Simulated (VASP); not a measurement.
# PIr in VASP: a series of runs, part 2 of 3

VASP 6.6.1. Earlier steps stand in the parts before.

### 3 Single point, PBE

INCAR

```
SYSTEM = PIr
  ALGO = Normal
  EDIFF = 1E-6
  ENCUT = 520
  GGA = PE
  ISIF = 2
  ISMEAR = 0
  LASPH = .TRUE.
  LCHARG = .TRUE.
  LELF = .TRUE.
  LREAL = .FALSE.
  LVHAR = .TRUE.
  LWAVE = .FALSE.
  NBANDS = 14
  NELM = 60
  PREC = Accurate
  SIGMA = 0.05
```

KPOINTS

```
k-points
0
G
  12 12 12
  0 0 0
```

POSCAR

```
PIr
1.0
    0.0393876305      2.6258420330      2.6258420330
    2.6258420330      0.0393876305      2.6258420330
    2.6652296635      2.6652296635      0.0000000000
Ir P
1 1
Direct
    0.0000000000      0.0000000000      0.0000000000
    0.2500000000      0.2500000000      0.2500000000
```

Potentials or basis: VASP PAW PBE potentials, release 64 (Ir, P).

Launch:

```sh
cat potpaw_PBE.64/Ir/POTCAR potpaw_PBE.64/P/POTCAR > POTCAR
mpirun -np 1 vasp_std > vasp.out
```

OUTCAR:

```text
SYSTEM = PIr
   EDIFF = 1E-6
   ENCUT = 520
   GGA = PE
   ISIF = 2
   ISMEAR = 0
   LASPH = .TRUE.
   LREAL = .FALSE.
   NELM = 60
   PREC = Accurate

 ion  position               nearest neighbor table
   1  0.000  0.000  0.000-   2 2.25   2 2.25   2 2.30   2 2.30
   2  0.250  0.250  0.250-   1 2.25   1 2.25   1 2.30   1 2.30

  LATTYP: Found a body centered orthorhombic cell.
 ALAT       =     3.6577988945
 B/A-ratio  =     1.0304568528
 C/A-ratio  =     1.4357498095

  Lattice vectors:

 A1 = (   2.6258420330,   0.0393876305,  -2.6258420330)
 A2 = (  -2.6258420330,  -0.0393876305,  -2.6258420330)
 A3 = (   0.0393876305,   2.6258420330,   2.6258420330)

Analysis of symmetry for initial positions (statically):
=====================================================================
 Subroutine PRICEL returns:
 Original cell was already a primitive cell.

 Routine SETGRP: Setting up the symmetry group for a
 body centered orthorhombic supercell.

 Subroutine GETGRP returns: Found  4 space group operations
 (whereof  4 operations were pure point group operations)
 out of a pool of  8 trial point group operations.

The static configuration has the point symmetry C_2v.

Analysis of symmetry for dynamics (positions and initial velocities):
=====================================================================
 Subroutine PRICEL returns:
 Original cell was already a primitive cell.

 Routine SETGRP: Setting up the symmetry group for a
 body centered orthorhombic supercell.

 Subroutine GETGRP returns: Found  4 space group operations
 (whereof  4 operations were pure point group operations)
 out of a pool of  8 trial point group operations.

The dynamic configuration has the point symmetry C_2v.

 Subroutine INISYM returns: Found  4 space group operations
 (whereof  4 operations are pure point group operations),
 and found     1 'primitive' translations

----------------------------------------------------------------------------------------

                                     Primitive cell

  volume of cell :      36.2025

  direct lattice vectors                    reciprocal lattice vectors
     0.039387630  2.625842033  2.625842033    -0.193314833  0.193314833  0.190415110
     2.625842033  0.039387630  2.625842033     0.193314833 -0.193314833  0.190415110
     2.665229663  2.665229663  0.000000000     0.187601094  0.187601094 -0.190415110

  length of vectors
     3.713710294  3.713710294  3.769203937     0.333165369  0.333165369  0.326567382

  position of ions in fractional coordinates (direct lattice)
     0.000000000  0.000000000  0.000000000
     0.250000000  0.250000000  0.250000000

  ion indices of the primitive-cell ions
   primitive index   ion index
                 1           1
                 2           2

----------------------------------------------------------------------------------------

 KPOINTS: k-points

Automatic generation of k-mesh.
 Grid dimensions read from file:
 generate k-points for:   12   12   12

 Generating k-lattice:

  Cartesian coordinates                     Fractional coordinates (reciprocal lattice)
    -0.016109569  0.016109569  0.015867926     0.083333333  0.000000000  0.000000000
     0.016109569 -0.016109569  0.015867926     0.000000000  0.083333333  0.000000000
     0.015633424  0.015633424 -0.015867926    -0.000000000 -0.000000000  0.083333333

  Length of vectors
     0.027763781  0.027763781  0.027213948

  Shift w.r.t. Gamma in fractional coordinates (k-lattice)
     0.000000000  0.000000000  0.000000000

 Subroutine IBZKPT returns following result:
 ===========================================

 Found    280 irreducible k-points:

 Following reciprocal coordinates:
            Coordinates               Weight
  0.000000  0.000000  0.000000      1.000000
  0.083333 -0.000000  0.000000      4.000000
  0.166667 -0.000000  0.000000      4.000000
  0.250000  0.000000  0.000000      4.000000
  0.333333 -0.000000  0.000000      4.000000
  0.416667 -0.000000  0.000000      4.000000
[... 16 lines left out ...]
  0.500000  0.166667  0.000000      4.000000
 -0.416667  0.166667  0.000000      4.000000
 [... further k-points ...]
   k-points           NKPTS =    280   k-points in BZ     NKDIM =    280   number of bands    NBANDS=     14
   number of dos      NEDOS =    301   number of ions     NIONS =      2
   total plane-waves  NPLWV =  21952
   dimension x,y,z NGX =    28 NGY =   28 NGZ =   28
   dimension x,y,z NGXF=    56 NGYF=   56 NGZF=   56
   ions per type =               1   1
   NGX,Y,Z   is equivalent  to a cutoff of  12.53, 12.53, 12.35 a.u.
   NGXF,Y,Z  is equivalent  to a cutoff of  25.07, 25.07, 24.70 a.u.
 SYSTEM =  PIr
   PREC   = accura    normal or accurate (medium, high low for compatibility)
   ISTART =      0    job   : 0-new  1-cont  2-samecut
   ICHARG =      2    charge: 1-file 2-atom 10-const
   ISPIN  =      1    spin polarized calculation?
   LNONCOLLINEAR =      F non collinear calculations
   LSORBIT =      F    spin-orbit coupling
   LASPH  =      T    aspherical Exc in radial PAW
   ENCUT  =  520.0 eV  38.22 Ry    6.18 a.u.   6.91  6.91  7.01*2*pi/ulx,y,z
   NELM   =     60;   NELMIN=  2; NELMDL= -5     # of ELM steps
   EDIFF  = 0.1E-05   stopping-criterion for ELM
   LREAL  =      F    real-space projection
   EDIFFG = 0.1E-04   stopping-criterion for IOM
   NSW    =      0    number of steps for IOM
   IBRION =     -1    ionic relax: 0-MD 1-quasi-New 2-CG
   NFREE  =      0    steps in history (QN), initial steepest desc. (CG)
   ISIF   =      2    stress and relaxation
   ISYM   =      2    0-nonsym 1-usesym 2-fastsym
   POTIM  = 0.5000    time-step for ionic-motion
   TEBEG  =    0.0;   TEEND  =   0.0 temperature during run
   PSTRESS=    0.0 pullay stress
   NELECT =      14.0000    total number of electrons
   NUPDOWN=      -1.0000    fix difference up-down
   EMIN   =  10.00;   EMAX   =-10.00  energy-range for DOS
   EFERMI =   0.00;   METHOD = LEGACY
   ISMEAR =     0;   SIGMA  =   0.05  broadening in eV -4-tet -1-fermi 0-gaus
   EFERMI_NEDOS =   21; number of points for ismear=-14 and -15
   IALGO  =     38    algorithm
   IMIX   =      4    mixing-type and parameters
     AMIX     =   0.40;   BMIX     =  1.00
     AMIX_MAG =   1.60;   BMIX_MAG =  1.00
  volume/ion in A,a.u.               =      18.10       122.15
  Fermi-wavevector in a.u.,A,eV,Ry     =   1.192719  2.253912 19.355359  1.422579
  Thomas-Fermi vector in A             =   2.328751
   LORBIT       =      0    0 simple, 1 ext, 2 COOP (PROOUT), +10 PAW based schemes
   GGA     = PE    functional components
   LHFCALC =     F    Hartree Fock is set to
   AEXX    =    0.0000 exact exchange contribution
   IVDW    =     0    specifies the selected vdW correction
   LEPSILON=     F    determine dielectric tensor
   LRPA    =     F    only Hartree local field effects (RPA)
 non-spin polarized calculation
 Gauss-broadening in eV      SIGMA  =   0.05
  energy-cutoff  :      520.00
  volume of cell :       36.20
 maximum number of plane-waves:       989
   NGX = 13   NGY = 13   NGZ = 13

 number of electron      14.0000001 magnetization

 Free energy of the ion-electron system (eV)
  ---------------------------------------------------
  ext. energy  EPLUGINS =         0.00000000
  ---------------------------------------------------
  free energy    TOTEN  =       -15.01524760 eV

  energy without entropy =      -15.01387486  energy(sigma->0) =      -15.01456123

 E-fermi :   6.8088     XC(G=0): -11.0811

 val. band max:        6.7825262015   @ k =   0.4167  -0.0000   0.4167
 cond. band min:       6.8107331688   @ k =  -0.4167   0.1667   0.3333
 fundamental gap:      0.0282069674
 Fermi energy:         6.8088035557

 k-point     1 :       0.0000    0.0000    0.0000
  band No.  band energies     occupation
      1      -6.4233      2.00000
      2       1.0673      2.00000
      3       1.0718      2.00000
      4       1.0846      2.00000
      5       3.9980      2.00000
      6       4.0030      2.00000
      7      10.3625      0.00000
      8      11.8460      0.00000
      9      11.8925      0.00000
     10      11.9458      0.00000
     11      13.9744      0.00000
     12      14.2948      0.00000
     13      14.6102      0.00000
     14      20.0002      0.00000
[... 375 lines left out ...]
 k-point    24 :      -0.4167    0.1667    0.0000
  band No.  band energies     occupation
      1      -4.6968      2.00000
      2       0.9534      2.00000
      3       1.4210      2.00000
      4       1.7895      2.00000
      5       4.0067      2.00000
      6       4.1740      2.00000
      7       5.1253      2.00000
      8       8.0949      0.00000
      9       8.8376      0.00000
     10      12.4592      0.00000
     11      15.0399      0.00000
     12      16.0136      0.00000
     13      18.0755      0.00000
     14      19.6637      0.00000

 [... further k-points ...]
[... 5 lines left out ...]
  --------------------------------------------------------------------------------------
  -------------------------------------------------------------------------------------
  Total        0.1218642      0.1218642      0.1390715     -0.5267484      0.0000000      0.0000000
  in kB        5.3932280      5.3932280      6.1547532    -23.3117982      0.0000000      0.0000000
  external PRESSURE =       5.6470697 kB  Pullay stress =       0.0000000 kB

 VOLUME and BASIS-vectors are now :
 -----------------------------------------------------------------------------
  energy-cutoff  :      520.00
  volume of cell :       36.20
      direct lattice vectors                 reciprocal lattice vectors
     0.039387630  2.625842033  2.625842033    -0.193314833  0.193314833  0.190415110
     2.625842033  0.039387630  2.625842033     0.193314833 -0.193314833  0.190415110
     2.665229663  2.665229663  0.000000000     0.187601094  0.187601094 -0.190415110

 POSITION                                       TOTAL-FORCE (eV/Angst)
 -----------------------------------------------------------------------------------
      0.00000      0.00000      0.00000         0.000000      0.000000      0.456328
      1.33261      1.33261      1.31292        -0.000000     -0.000000     -0.456328
 -----------------------------------------------------------------------------------
    total drift:                                0.000000      0.000000      0.000244

  FREE ENERGIE OF THE ION-ELECTRON SYSTEM (eV)
  ---------------------------------------------------
  free  energy   TOTEN  =       -15.0152475980 eV

  energy  without entropy=      -15.0138748650  energy(sigma->0) =      -15.01456123
```

It took 2.9 min on 1 thread of AMD EPYC 7R13, shared host; peak memory 0.25 GiB.

Results:

| Item | Value |
| --- | --- |
| Free energy | -15.0152 eV |
| Pressure | 0.6 GPa |
| Largest force | 0.456 eV/Å |
| Band gap on the k mesh | zero (band 7 reaches 10.47 eV, above the bottom of band 8 at 6.15 eV) |

Forces on the atoms (eV/Å):
```
Ir   0.000  0.000  0.456
P    0.000  0.000 -0.456
```

Caveat: spin-orbit coupling is left out, which moves the levels of the heavy elements.

(Part 2 of 3 ends here.)
